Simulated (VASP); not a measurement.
# Cs3Bi2Br9 (P-3m1) in VASP: single point with LDA

Aim: the single point of Cs3Bi2Br9 with LDA.

All numbers are computed with VASP 6.6.1; they aren't measurements. Logs are shortened: lines on timing, memory, paths and dates and some standing lists are left out, and cuts for length are marked.

## Step 1: The cell of the first run

The structure is trigonal, space group P-3m1 (No. 164). The conventional cell has a = 7.972 Å, b = 7.972 Å, c = 9.867 Å, α = 90.00°, β = 90.00°, γ = 120.00°. Cs (site symmetry 3m) has 12 Br at 3.96 to 4.01 Å and 5 Bi at 4.69 to 5.18 Å within 5.2 Å. Cs (site symmetry -3m) has 12 Br at 3.99 to 4.07 Å and 6 Bi at 4.98 Å within 5.2 Å. Within 3.6 Å of Bi (site symmetry 3m) lie 6 Br at 2.71 to 2.98 Å. Br (site symmetry 2/m) has 2 Bi at 2.98 Å and 8 Br at 3.99 to 4.06 Å and 4 Cs at 3.99 to 4.01 Å within 4.1 Å. Within 3.6 Å of Br (site symmetry m) lie 1 Bi at 2.71 Å.

## Step 2: Single point, LDA

INCAR

```
PREC = Accurate
ENCUT = 500
EDIFF = 1E-6
ISMEAR = 0
SIGMA = 0.1
LREAL = False
LASPH = True
NELM = 120
ALGO = Normal
ISIF = 2
LWAVE = False
LCHARG = False
GGA = CA
NBANDS = 73
GGA_COMPAT = False
```

KPOINTS

```
Automatic mesh
0
Gamma
  3 3 2
```

POSCAR

```
Cs3Bi2Br9
1.0
    7.9720000000      0.0000000000      0.0000000000
   -3.9860000000      6.9039545190      0.0000000000
    0.0000000000      0.0000000000      9.8670000000
Cs Bi Br
3 2 9
Direct
    0.6666666667      0.3333333333      0.6669000000
    0.3333333333      0.6666666667      0.3331000000
    0.0000000000      0.0000000000      0.0000000000
    0.6666666667      0.3333333333      0.1918000000
    0.3333333333      0.6666666667      0.8082000000
    0.5000000000      0.5000000000      0.0000000000
    0.5000000000      0.0000000000      0.0000000000
    0.0000000000      0.5000000000      0.0000000000
    0.3353000000      0.1676500000      0.3394000000
    0.8323500000      0.1676500000      0.3394000000
    0.8323500000      0.6647000000      0.3394000000
    0.1676500000      0.3353000000      0.6606000000
    0.1676500000      0.8323500000      0.6606000000
    0.6647000000      0.8323500000      0.6606000000
```

Potentials or basis: VASP PAW LDA potentials, release 64 (Cs_sv, Bi_d, Br).

Started as:

```console
> cat potpaw_LDA.64/Cs_sv/POTCAR potpaw_LDA.64/Bi_d/POTCAR potpaw_LDA.64/Br/POTCAR > POTCAR
> mpirun -np 1 vasp_std > vasp.out
```

OUTCAR:

```text
PREC = Accurate
   ENCUT = 500
   EDIFF = 1E-6
   ISMEAR = 0
   LREAL = False
   LASPH = True
   NELM = 120
   ISIF = 2
   GGA = CA

 ion  position               nearest neighbor table
   1  0.667  0.333  0.667-
   2  0.333  0.667  0.333-
   3  0.000  0.000  0.000-
   4  0.667  0.333  0.192-  10 2.71   9 2.71  11 2.71   8 2.98   7 2.98   6 2.98
   5  0.333  0.667  0.808-  13 2.71  14 2.71  12 2.71   8 2.98   7 2.98   6 2.98
   6  0.500  0.500  0.000-   4 2.98   5 2.98
   7  0.500  0.000  0.000-   4 2.98   5 2.98
   8  0.000  0.500  0.000-   4 2.98   5 2.98
   9  0.335  0.168  0.339-   4 2.71
  10  0.832  0.168  0.339-   4 2.71
  11  0.832  0.665  0.339-   4 2.71
  12  0.168  0.335  0.661-   5 2.71
  13  0.168  0.832  0.661-   5 2.71
  14  0.665  0.832  0.661-   5 2.71

  LATTYP: Found a hexagonal cell.
 ALAT       =     7.9720000000
 C/A-ratio  =     1.2377069744

  Lattice vectors:

 A1 = (   7.9720000000,   0.0000000000,   0.0000000000)
 A2 = (  -3.9860000000,   6.9039545190,   0.0000000000)
 A3 = (   0.0000000000,   0.0000000000,   9.8670000000)

Analysis of symmetry for initial positions (statically):
=====================================================================
 Subroutine PRICEL returns:
 Original cell was already a primitive cell.

 Routine SETGRP: Setting up the symmetry group for a
 hexagonal supercell.

 Subroutine GETGRP returns: Found 12 space group operations
 (whereof 12 operations were pure point group operations)
 out of a pool of 24 trial point group operations.

The static configuration has the point symmetry D_3d.

Analysis of symmetry for dynamics (positions and initial velocities):
=====================================================================
 Subroutine PRICEL returns:
 Original cell was already a primitive cell.

 Routine SETGRP: Setting up the symmetry group for a
 hexagonal supercell.

 Subroutine GETGRP returns: Found 12 space group operations
 (whereof 12 operations were pure point group operations)
 out of a pool of 24 trial point group operations.

The dynamic configuration has the point symmetry D_3d.

 Subroutine INISYM returns: Found 12 space group operations
 (whereof 12 operations are pure point group operations),
 and found     1 'primitive' translations

----------------------------------------------------------------------------------------

                                     Primitive cell

  volume of cell :     543.0632

  direct lattice vectors                    reciprocal lattice vectors
     7.972000000  0.000000000  0.000000000     0.125439037  0.072422262  0.000000000
    -3.986000000  6.903954519  0.000000000     0.000000000  0.144844523  0.000000000
     0.000000000  0.000000000  9.867000000     0.000000000  0.000000000  0.101347927

  length of vectors
     7.972000000  7.972000000  9.867000000     0.144844523  0.144844523  0.101347927

  position of ions in fractional coordinates (direct lattice)
     0.666666667  0.333333333  0.666900000
     0.333333333  0.666666667  0.333100000
     0.000000000  0.000000000  0.000000000
     0.666666667  0.333333333  0.191800000
     0.333333333  0.666666667  0.808200000
     0.500000000  0.500000000  0.000000000
     0.500000000  0.000000000  0.000000000
     0.000000000  0.500000000  0.000000000
     0.335300000  0.167650000  0.339400000
     0.832350000  0.167650000  0.339400000
     0.832350000  0.664700000  0.339400000
     0.167650000  0.335300000  0.660600000
     0.167650000  0.832350000  0.660600000
     0.664700000  0.832350000  0.660600000

  ion indices of the primitive-cell ions
   primitive index   ion index
                 1           1
                 2           2
                 3           3
                 4           4
                 5           5
                 6           6
                 7           7
                 8           8
                 9           9
                10          10
                11          11
                12          12
                13          13
                14          14

----------------------------------------------------------------------------------------

 KPOINTS: Automatic mesh

Automatic generation of k-mesh.
 Grid dimensions read from file:
 generate k-points for:    3    3    2

 Generating k-lattice:

  Cartesian coordinates                     Fractional coordinates (reciprocal lattice)
     0.041813012  0.024140754  0.000000000     0.333333333  0.000000000  0.000000000
     0.000000000  0.048281508  0.000000000     0.000000000  0.333333333  0.000000000
     0.000000000  0.000000000  0.050673964     0.000000000  0.000000000  0.500000000

  Length of vectors
     0.048281508  0.048281508  0.050673964

  Shift w.r.t. Gamma in fractional coordinates (k-lattice)
     0.000000000  0.000000000  0.000000000

 Subroutine IBZKPT returns following result:
 ===========================================

 Found      6 irreducible k-points:

 Following reciprocal coordinates:
            Coordinates               Weight
  0.000000  0.000000  0.000000      1.000000
  0.333333 -0.000000  0.000000      6.000000
  0.333333  0.333333  0.000000      2.000000
  0.000000  0.000000  0.500000      1.000000
  0.333333 -0.000000  0.500000      6.000000
  0.333333  0.333333  0.500000      2.000000
   k-points           NKPTS =      6   k-points in BZ     NKDIM =      6   number of bands    NBANDS=     73
   number of dos      NEDOS =    301   number of ions     NIONS =     14
   total plane-waves  NPLWV = 259200
   dimension x,y,z NGX =    60 NGY =   60 NGZ =   72
   dimension x,y,z NGXF=   120 NGYF=  120 NGZF=  144
   ions per type =               3   2   9
   NGX,Y,Z   is equivalent  to a cutoff of  12.51, 12.51, 12.13 a.u.
   NGXF,Y,Z  is equivalent  to a cutoff of  25.02, 25.02, 24.26 a.u.
 SYSTEM =  unknown system
   PREC   = accura    normal or accurate (medium, high low for compatibility)
   ISTART =      0    job   : 0-new  1-cont  2-samecut
   ICHARG =      2    charge: 1-file 2-atom 10-const
   ISPIN  =      1    spin polarized calculation?
   LNONCOLLINEAR =      F non collinear calculations
   LSORBIT =      F    spin-orbit coupling
   LASPH  =      T    aspherical Exc in radial PAW
   ENCUT  =  500.0 eV  36.75 Ry    6.06 a.u.  14.53 14.53 17.99*2*pi/ulx,y,z
   NELM   =    120;   NELMIN=  2; NELMDL= -5     # of ELM steps
   EDIFF  = 0.1E-05   stopping-criterion for ELM
   LREAL  =      F    real-space projection
   EDIFFG = 0.1E-04   stopping-criterion for IOM
   NSW    =      0    number of steps for IOM
   IBRION =     -1    ionic relax: 0-MD 1-quasi-New 2-CG
   NFREE  =      0    steps in history (QN), initial steepest desc. (CG)
   ISIF   =      2    stress and relaxation
   ISYM   =      2    0-nonsym 1-usesym 2-fastsym
   POTIM  = 0.5000    time-step for ionic-motion
   TEBEG  =    0.0;   TEEND  =   0.0 temperature during run
   PSTRESS=    0.0 pullay stress
   NELECT =     120.0000    total number of electrons
   NUPDOWN=      -1.0000    fix difference up-down
   EMIN   =  10.00;   EMAX   =-10.00  energy-range for DOS
   EFERMI =   0.00;   METHOD = LEGACY
   ISMEAR =     0;   SIGMA  =   0.10  broadening in eV -4-tet -1-fermi 0-gaus
   EFERMI_NEDOS =   21; number of points for ismear=-14 and -15
   IALGO  =     38    algorithm
   IMIX   =      4    mixing-type and parameters
     AMIX     =   0.40;   BMIX     =  1.00
     AMIX_MAG =   1.60;   BMIX_MAG =  1.00
  volume/ion in A,a.u.               =      38.79       261.77
  Fermi-wavevector in a.u.,A,eV,Ry     =   0.989734  1.870326 13.327904  0.979573
  Thomas-Fermi vector in A             =   2.121354
   LORBIT       =      0    0 simple, 1 ext, 2 COOP (PROOUT), +10 PAW based schemes
   GGA     = CA    functional components
   LHFCALC =     F    Hartree Fock is set to
   AEXX    =    0.0000 exact exchange contribution
   IVDW    =     0    specifies the selected vdW correction
   LEPSILON=     F    determine dielectric tensor
   LRPA    =     F    only Hartree local field effects (RPA)
 non-spin polarized calculation
 Gauss-broadening in eV      SIGMA  =   0.10
  energy-cutoff  :      500.00
  volume of cell :      543.06
 maximum number of plane-waves:     13860
 NGX is ok and might be reduce to    60

 number of electron     120.0000022 magnetization

 Free energy of the ion-electron system (eV)
  ---------------------------------------------------
  ext. energy  EPLUGINS =         0.00000000
  ---------------------------------------------------
  free energy    TOTEN  =       -48.38244186 eV

  energy without entropy =      -48.38244186  energy(sigma->0) =      -48.38244186

 E-fermi :   0.6471     XC(G=0):  -8.2386

 val. band max:        0.1795375795   @ k =   0.0000   0.0000   0.0000
 cond. band min:       2.5836966772   @ k =   0.0000   0.0000   0.0000
 fundamental gap:      2.4041590977
 Fermi energy:         0.6470581328

 k-point     1 :       0.0000    0.0000    0.0000
  band No.  band energies     occupation
      1     -22.1414      2.00000
      2     -22.1414      2.00000
      3     -22.1388      2.00000
      4     -22.1388      2.00000
      5     -22.0905      2.00000
      6     -22.0905      2.00000
[... 64 lines left out ...]
     71       5.9292      0.00000
     72       5.9293      0.00000

 k-point     2 :       0.3333   -0.0000    0.0000
  band No.  band energies     occupation
      1     -22.1414      2.00000
      2     -22.1409      2.00000
      3     -22.1393      2.00000
      4     -22.1388      2.00000
      5     -22.0905      2.00000
      6     -22.0905      2.00000
[... 64 lines left out ...]
     71       6.3222      0.00000
     72       6.4908      0.00000

 k-point     3 :       0.3333    0.3333    0.0000
  band No.  band energies     occupation
      1     -22.1414      2.00000
      2     -22.1401      2.00000
      3     -22.1401      2.00000
      4     -22.1388      2.00000
      5     -22.0905      2.00000
      6     -22.0904      2.00000
[... 64 lines left out ...]
     71       6.3621      0.00000
     72       6.4066      0.00000

 k-point     4 :       0.0000    0.0000    0.5000
  band No.  band energies     occupation
      1     -22.1414      2.00000
      2     -22.1414      2.00000
      3     -22.1388      2.00000
      4     -22.1388      2.00000
      5     -22.0905      2.00000
      6     -22.0905      2.00000
[... 64 lines left out ...]
     71       5.7282      0.00000
     72       5.7847      0.00000

 k-point     5 :       0.3333   -0.0000    0.5000
  band No.  band energies     occupation
      1     -22.1414      2.00000
      2     -22.1409      2.00000
      3     -22.1393      2.00000
      4     -22.1388      2.00000
      5     -22.0905      2.00000
      6     -22.0905      2.00000
[... 64 lines left out ...]
     71       6.1484      0.00000
     72       6.1813      0.00000

 k-point     6 :       0.3333    0.3333    0.5000
  band No.  band energies     occupation
      1     -22.1414      2.00000
      2     -22.1401      2.00000
      3     -22.1401      2.00000
      4     -22.1388      2.00000
      5     -22.0905      2.00000
      6     -22.0904      2.00000
[... 64 lines left out ...]
     71       6.3713      0.00000
     72       6.6072      0.00000
 [bands above 72 left out]

------------------------ aborting loop because EDIFF is reached ----------------------------------------

  FORCE on cell =-STRESS in cart. coord.  units (eV):
  Direction    XX          YY          ZZ          XY          YZ          ZX
  --------------------------------------------------------------------------------------
  -------------------------------------------------------------------------------------
  Total       -4.0052868     -4.0052868     -4.3657974     -0.0000000      0.0000000      0.0000000
  in kB      -11.8166361    -11.8166361    -12.8802359     -0.0000000      0.0000000      0.0000000
  external PRESSURE =     -12.1711693 kB  Pullay stress =       0.0000000 kB

 VOLUME and BASIS-vectors are now :
 -----------------------------------------------------------------------------
  energy-cutoff  :      500.00
  volume of cell :      543.06
      direct lattice vectors                 reciprocal lattice vectors
     7.972000000  0.000000000  0.000000000     0.125439037  0.072422262  0.000000000
    -3.986000000  6.903954519  0.000000000     0.000000000  0.144844523  0.000000000
     0.000000000  0.000000000  9.867000000     0.000000000  0.000000000  0.101347927

 POSITION                                       TOTAL-FORCE (eV/Angst)
 -----------------------------------------------------------------------------------
      3.98600      2.30132      6.58030         0.000000      0.000000     -0.019101
     -0.00000      4.60264      3.28670         0.000000      0.000000      0.019101
      0.00000      0.00000      0.00000         0.000000      0.000000     -0.000000
      3.98600      2.30132      1.89249         0.000000      0.000000     -0.264466
     -0.00000      4.60264      7.97451         0.000000      0.000000      0.264466
      1.99300      3.45198      0.00000         0.000000      0.000000     -0.000000
      3.98600      0.00000      0.00000         0.000000      0.000000     -0.000000
     -1.99300      3.45198      0.00000         0.000000      0.000000     -0.000000
      2.00476      1.15745      3.34886        -0.066011     -0.038112      0.048604
      5.96724      1.15745      3.34886         0.066011     -0.038112      0.048604
      3.98600      4.58906      3.34886         0.000000      0.076223      0.048604
      0.00000      2.31490      6.51814         0.000000     -0.076223     -0.048604
     -1.98124      5.74651      6.51814        -0.066011      0.038112     -0.048604
      1.98124      5.74651      6.51814         0.066011      0.038112     -0.048604
 -----------------------------------------------------------------------------------
    total drift:                                0.000000     -0.000000      0.000000

  FREE ENERGIE OF THE ION-ELECTRON SYSTEM (eV)
  ---------------------------------------------------
  free  energy   TOTEN  =       -48.3824418561 eV

  energy  without entropy=      -48.3824418561  energy(sigma->0) =      -48.38244186
```

Run time: 4.3 min. Hardware: 1 thread of Intel Xeon (Emerald Rapids), shared host; peak memory 0.51 GiB.

What came out:

```yaml
Free_energy: -48.3824 eV
Pressure: -1.2 GPa
Largest_force: 0.264 eV/Å
Band_gap_on_the_k_mesh: 2.40 eV
```

Forces in eV/Å, atoms in the order of the input:
```
Cs   0.000  0.000 -0.019
Cs   0.000  0.000  0.019
Cs   0.000  0.000  0.000
Bi   0.000  0.000 -0.264
Bi   0.000  0.000  0.264
Br   0.000  0.000  0.000
Br   0.000  0.000  0.000
Br   0.000  0.000  0.000
Br  -0.066 -0.038  0.049
Br   0.066 -0.038  0.049
Br   0.000  0.076  0.049
Br   0.000 -0.076 -0.049
Br  -0.066  0.038 -0.049
Br   0.066  0.038 -0.049
```

Caveat: spin-orbit coupling is left out, which moves the levels of the heavy elements. A k mesh can miss the band edges.
